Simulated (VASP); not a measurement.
# YTiGeAs3 (P-6m2) in VASP: single point with PBE

Aim: the single point of YTiGeAs3 with PBE.

All numbers are computed with VASP 6.6.1; they aren't measurements. Logs are shortened: lines on timing, memory, paths and dates and some standing lists are left out, and cuts for length are marked.

### 1 The cell of the first run

The structure is hexagonal, space group P-6m2 (No. 187). The conventional cell has a = 4.588 Å, b = 4.588 Å, c = 10.379 Å, α = 90.00°, β = 90.00°, γ = 120.00°. Y (site symmetry -6m2) has 5 As at 2.65 to 2.89 Å within 3.5 Å. Ti (site symmetry -6m2) has 3 Ge at 2.65 Å and 6 As at 3.51 Å within 3.6 Å. Within 3.0 Å of Ge (site symmetry -6m2) lie 2 As at 2.30 Å and 3 Ti at 2.65 Å. Within 3.5 Å of As (site symmetry -6m2) lie 3 Y at 2.65 Å. As (site symmetry 3m) has 1 Ge at 2.30 Å and 1 Y at 2.89 Å within 3.0 Å.

The cell was generated, and may not be a known phase.

### 2 Single point, PBE

The input, INCAR:

```
  ALGO = Normal
  EDIFF = 1E-6
  ENCUT = 500
  GGA = PE
  GGA_COMPAT = False
  ISIF = 2
  ISMEAR = 0
  LASPH = True
  LCHARG = False
  LREAL = False
  LWAVE = False
  NBANDS = 35
  NELM = 120
  PREC = Accurate
  SIGMA = 0.2
```

The input, KPOINTS:

```
k-points
0
Gamma
  5 5 2
```

The input, POSCAR:

```
YTiGeAs3
1.0
    4.5884187040      0.0000000000      0.0000000000
   -2.2942093520      3.9736871608      0.0000000000
    0.0000000000      0.0000000000     10.3791031285
Y Ti Ge As
1 1 1 3
Direct
    0.0000000000      0.0000000000      0.5000000000
    0.6666666667      0.3333333333      0.0000000000
    0.0000000000      0.0000000000      0.0000000000
    0.6666666667      0.3333333333      0.5000000000
    0.0000000000      0.0000000000      0.2216233522
    0.0000000000      0.0000000000      0.7783766478
```

Potentials or basis: VASP PAW PBE potentials, release 64 (Y_sv, Ti_sv, Ge_d, As).

The run is started by

```sh
$ cat potpaw_PBE.64/Y_sv/POTCAR potpaw_PBE.64/Ti_sv/POTCAR potpaw_PBE.64/Ge_d/POTCAR potpaw_PBE.64/As/POTCAR > POTCAR
$ mpirun -np 1 vasp_std > vasp.out
```

OUTCAR:

```text
EDIFF = 1E-6
   ENCUT = 500
   GGA = PE
   ISIF = 2
   ISMEAR = 0
   LASPH = True
   LREAL = False
   NELM = 120
   PREC = Accurate

 ion  position               nearest neighbor table
   1  0.000  0.000  0.500-   4 2.65   4 2.65   4 2.65   6 2.89   5 2.89
   2  0.667  0.333  0.000-   3 2.65   3 2.65   3 2.65
   3  0.000  0.000  0.000-   5 2.30   6 2.30   2 2.65   2 2.65   2 2.65
   4  0.667  0.333  0.500-   1 2.65   1 2.65   1 2.65
   5  0.000  0.000  0.222-   3 2.30   1 2.89
   6  0.000  0.000  0.778-   3 2.30   1 2.89

  LATTYP: Found a hexagonal cell.
 ALAT       =     4.5884187040
 C/A-ratio  =     2.2620217984

  Lattice vectors:

 A1 = (   4.5884187040,   0.0000000000,   0.0000000000)
 A2 = (  -2.2942093520,   3.9736871608,   0.0000000000)
 A3 = (   0.0000000000,   0.0000000000,  10.3791031285)

Analysis of symmetry for initial positions (statically):
=====================================================================
 Subroutine PRICEL returns:
 Original cell was already a primitive cell.

 Routine SETGRP: Setting up the symmetry group for a
 hexagonal supercell.

 Subroutine GETGRP returns: Found 12 space group operations
 (whereof 12 operations were pure point group operations)
 out of a pool of 24 trial point group operations.

The static configuration has the point symmetry D_3h.

Analysis of symmetry for dynamics (positions and initial velocities):
=====================================================================
 Subroutine PRICEL returns:
 Original cell was already a primitive cell.

 Routine SETGRP: Setting up the symmetry group for a
 hexagonal supercell.

 Subroutine GETGRP returns: Found 12 space group operations
 (whereof 12 operations were pure point group operations)
 out of a pool of 24 trial point group operations.

The dynamic configuration has the point symmetry D_3h.

 Subroutine INISYM returns: Found 12 space group operations
 (whereof 12 operations are pure point group operations),
 and found     1 'primitive' translations

----------------------------------------------------------------------------------------

                                     Primitive cell

  volume of cell :     189.2416

  direct lattice vectors                    reciprocal lattice vectors
     4.588418704  0.000000000  0.000000000     0.217940006  0.125827721  0.000000000
    -2.294209352  3.973687161  0.000000000     0.000000000  0.251655442  0.000000000
     0.000000000  0.000000000 10.379103129     0.000000000  0.000000000  0.096347438

  length of vectors
     4.588418704  4.588418704 10.379103129     0.251655442  0.251655442  0.096347438

  position of ions in fractional coordinates (direct lattice)
     0.000000000  0.000000000  0.500000000
     0.666666667  0.333333333  0.000000000
     0.000000000  0.000000000  0.000000000
     0.666666667  0.333333333  0.500000000
     0.000000000  0.000000000  0.221623352
     0.000000000  0.000000000  0.778376648

  ion indices of the primitive-cell ions
   primitive index   ion index
                 1           1
                 2           2
                 3           3
                 4           4
                 5           5
                 6           6

----------------------------------------------------------------------------------------

 KPOINTS: k-points

Automatic generation of k-mesh.
 Grid dimensions read from file:
 generate k-points for:    5    5    2

 Generating k-lattice:

  Cartesian coordinates                     Fractional coordinates (reciprocal lattice)
     0.043588001  0.025165544  0.000000000     0.200000000 -0.000000000  0.000000000
     0.000000000  0.050331088  0.000000000     0.000000000  0.200000000  0.000000000
     0.000000000  0.000000000  0.048173719     0.000000000  0.000000000  0.500000000

  Length of vectors
     0.050331088  0.050331088  0.048173719

  Shift w.r.t. Gamma in fractional coordinates (k-lattice)
     0.000000000  0.000000000  0.000000000

 Subroutine IBZKPT returns following result:
 ===========================================

 Found     10 irreducible k-points:

 Following reciprocal coordinates:
            Coordinates               Weight
  0.000000  0.000000  0.000000      1.000000
  0.200000  0.000000  0.000000      6.000000
  0.400000 -0.000000  0.000000      6.000000
  0.200000  0.200000  0.000000      6.000000
  0.400000  0.200000  0.000000      6.000000
  0.000000  0.000000  0.500000      1.000000
  0.200000  0.000000  0.500000      6.000000
  0.400000 -0.000000  0.500000      6.000000
  0.200000  0.200000  0.500000      6.000000
  0.400000  0.200000  0.500000      6.000000
   k-points           NKPTS =     10   k-points in BZ     NKDIM =     10   number of bands    NBANDS=     35
   number of dos      NEDOS =    301   number of ions     NIONS =      6
   total plane-waves  NPLWV = 103680
   dimension x,y,z NGX =    36 NGY =   36 NGZ =   80
   dimension x,y,z NGXF=    72 NGYF=   72 NGZF=  160
   ions per type =               1   1   1   3
   NGX,Y,Z   is equivalent  to a cutoff of  13.04, 13.04, 12.81 a.u.
   NGXF,Y,Z  is equivalent  to a cutoff of  26.09, 26.09, 25.63 a.u.
 SYSTEM =  unknown system
   PREC   = accura    normal or accurate (medium, high low for compatibility)
   ISTART =      0    job   : 0-new  1-cont  2-samecut
   ICHARG =      2    charge: 1-file 2-atom 10-const
   ISPIN  =      1    spin polarized calculation?
   LNONCOLLINEAR =      F non collinear calculations
   LSORBIT =      F    spin-orbit coupling
   LASPH  =      T    aspherical Exc in radial PAW
   ENCUT  =  500.0 eV  36.75 Ry    6.06 a.u.   8.37  8.37 18.92*2*pi/ulx,y,z
   NELM   =    120;   NELMIN=  2; NELMDL= -5     # of ELM steps
   EDIFF  = 0.1E-05   stopping-criterion for ELM
   LREAL  =      F    real-space projection
[... 7 lines left out ...]
   TEBEG  =    0.0;   TEEND  =   0.0 temperature during run
   PSTRESS=    0.0 pullay stress
   NELECT =      52.0000    total number of electrons
   NUPDOWN=      -1.0000    fix difference up-down
   EMIN   =  10.00;   EMAX   =-10.00  energy-range for DOS
   EFERMI =   0.00;   METHOD = LEGACY
   ISMEAR =     0;   SIGMA  =   0.20  broadening in eV -4-tet -1-fermi 0-gaus
   EFERMI_NEDOS =   21; number of points for ismear=-14 and -15
   IALGO  =     38    algorithm
   IMIX   =      4    mixing-type and parameters
     AMIX     =   0.40;   BMIX     =  1.00
     AMIX_MAG =   1.60;   BMIX_MAG =  1.00
  volume/ion in A,a.u.               =      31.54       212.84
  Fermi-wavevector in a.u.,A,eV,Ry     =   1.064316  2.011265 15.412240  1.132768
  Thomas-Fermi vector in A             =   2.199830
   LORBIT       =      0    0 simple, 1 ext, 2 COOP (PROOUT), +10 PAW based schemes
   GGA     = PE    functional components
   LHFCALC =     F    Hartree Fock is set to
   AEXX    =    0.0000 exact exchange contribution
   IVDW    =     0    specifies the selected vdW correction
   LEPSILON=     F    determine dielectric tensor
   LRPA    =     F    only Hartree local field effects (RPA)
 non-spin polarized calculation
 Gauss-broadening in eV      SIGMA  =   0.20
  energy-cutoff  :      500.00
  volume of cell :      189.24
 maximum number of plane-waves:      4862
 NGX is ok and might be reduce to    36

 number of electron      51.9999997 magnetization

 Free energy of the ion-electron system (eV)
  ---------------------------------------------------
  ext. energy  EPLUGINS =         0.00000000
  ---------------------------------------------------
  free energy    TOTEN  =       -30.62820029 eV

  energy without entropy =      -30.44051710  energy(sigma->0) =      -30.53435870

 E-fermi :   2.0293     XC(G=0):  -8.3915

 val. band max:        2.0213888191   @ k =   0.4000  -0.0000   0.5000
 cond. band min:       2.0375160574   @ k =   0.2000   0.0000   0.0000
 fundamental gap:      0.0161272384
 Fermi energy:         2.0292546316

 k-point     1 :       0.0000    0.0000    0.0000
  band No.  band energies     occupation
      1     -55.5847      2.00000
      2     -39.9016      2.00000
      3     -31.8842      2.00000
      4     -31.8842      2.00000
      5     -31.7789      2.00000
      6     -22.4316      2.00000
[... 27 lines left out ...]
     34       5.4332      0.00000
     35       5.7048      0.00000

 k-point     2 :       0.2000    0.0000    0.0000
  band No.  band energies     occupation
      1     -55.5847      2.00000
      2     -39.9007      2.00000
      3     -31.8855      2.00000
      4     -31.8843      2.00000
      5     -31.7788      2.00000
      6     -22.4310      2.00000
[... 27 lines left out ...]
     34       5.3586      0.00000
     35       5.4177      0.00000

 k-point     3 :       0.4000   -0.0000    0.0000
  band No.  band energies     occupation
      1     -55.5846      2.00000
      2     -39.8992      2.00000
      3     -31.8875      2.00000
      4     -31.8845      2.00000
      5     -31.7786      2.00000
      6     -22.4300      2.00000
[... 27 lines left out ...]
     34       5.0525      0.00000
     35       5.2879      0.00000
[... 191 lines left out ...]
 k-point     9 :       0.2000    0.2000    0.5000
  band No.  band energies     occupation
      1     -55.5846      2.00000
      2     -39.8995      2.00000
      3     -31.8868      2.00000
      4     -31.8848      2.00000
      5     -31.7787      2.00000
      6     -22.4302      2.00000
[... 27 lines left out ...]
     34       5.0375      0.00000
     35       5.6323      0.00000

 k-point    10 :       0.4000    0.2000    0.5000
  band No.  band energies     occupation
      1     -55.5846      2.00000
      2     -39.8988      2.00000
      3     -31.8875      2.00000
      4     -31.8852      2.00000
      5     -31.7786      2.00000
      6     -22.4297      2.00000
[... 27 lines left out ...]
     34       4.2641      0.00000
     35       5.4016      0.00000

------------------------ aborting loop because EDIFF is reached ----------------------------------------

  FORCE on cell =-STRESS in cart. coord.  units (eV):
  Direction    XX          YY          ZZ          XY          YZ          ZX
  --------------------------------------------------------------------------------------
  -------------------------------------------------------------------------------------
  Total        0.2234449      0.2234449      0.8644969      0.0000000      0.0000000      0.0000000
  in kB        1.8917531      1.8917531      7.3190962      0.0000000      0.0000000      0.0000000
  external PRESSURE =       3.7008675 kB  Pullay stress =       0.0000000 kB

 VOLUME and BASIS-vectors are now :
 -----------------------------------------------------------------------------
  energy-cutoff  :      500.00
  volume of cell :      189.24
      direct lattice vectors                 reciprocal lattice vectors
     4.588418704  0.000000000  0.000000000     0.217940006  0.125827721  0.000000000
    -2.294209352  3.973687161  0.000000000     0.000000000  0.251655442  0.000000000
     0.000000000  0.000000000 10.379103129     0.000000000  0.000000000  0.096347438

 POSITION                                       TOTAL-FORCE (eV/Angst)
 -----------------------------------------------------------------------------------
      0.00000      0.00000      5.18955         0.000000      0.000000      0.000000
      2.29421      1.32456      0.00000         0.000000      0.000000      0.000000
      0.00000      0.00000      0.00000         0.000000     -0.000000      0.000000
      2.29421      1.32456      5.18955         0.000000      0.000000      0.000000
      0.00000      0.00000      2.30025        -0.000000      0.000000     -0.010786
      0.00000      0.00000      8.07885        -0.000000      0.000000      0.010786
 -----------------------------------------------------------------------------------
    total drift:                                0.000000     -0.000000      0.000000

  FREE ENERGIE OF THE ION-ELECTRON SYSTEM (eV)
  ---------------------------------------------------
  free  energy   TOTEN  =       -30.6282002946 eV

  energy  without entropy=      -30.4405171041  energy(sigma->0) =      -30.53435870
```

Wall time 2.4 min (1 thread of Intel Xeon 8481C, shared host); peak memory 0.36 GiB.

Results:

```
Free energy            : -30.6282 eV
Pressure               : 0.4 GPa
Largest force          : 0.011 eV/Å
Band gap on the k mesh : zero (bands 26 and 27 overlap by 0.46 eV)
```

Forces in eV/Å, atoms in the order of the input:
```
Y    0.000  0.000  0.000
Ti   0.000  0.000  0.000
Ge   0.000  0.000  0.000
As   0.000  0.000  0.000
As   0.000  0.000 -0.011
As   0.000  0.000  0.011
```

Stress tensor (GPa, compression positive):
```
0.19 0.00 0.00
0.00 0.19 0.00
0.00 0.00 0.73
```
